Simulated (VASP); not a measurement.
Al15N15O (a cell with a defect), 31 atoms in the cell. The cell holds a defect, 31 atoms: a = 6.260 Å, b = 6.260 Å, c = 10.035 Å, α = 90.00°, β = 90.00°, γ = 120.00°. 

- Program: VASP 6.6.1
- Task: single point
- Functional: LDA
- Potentials or basis: VASP PAW LDA potentials, release 64 (Al, O, N)
- Cutoff: 520 eV
- k mesh: 1 × 1 × 1, shifted
- Occupations: fermi-dirac, width 0.01 eV
- Spin: no spin polarisation
- Dipole correction: no
- Charge: -2
- Further INCAR settings: LREAL = Auto; ALGO = Normal; EDIFF = 1e-06; NBANDS = 84; NELECT = 128.0

Potentials or basis: VASP PAW LDA potentials, release 64 (Al, O, N).

Command:

```bash
$ cat potpaw_LDA.64/Al/POTCAR potpaw_LDA.64/O/POTCAR potpaw_LDA.64/N/POTCAR > POTCAR
$ mpirun -np 1 vasp_std > vasp.out
```

Hardware: 1 thread of Intel Xeon 8259CL, with other jobs on the host.

Estimate the wall time of this run.

Run time: 11 min on 1 thread of Intel Xeon 8259CL, with other jobs on the host, peak memory 0.4 GiB. Counts: scf iterations 15, k points 6.
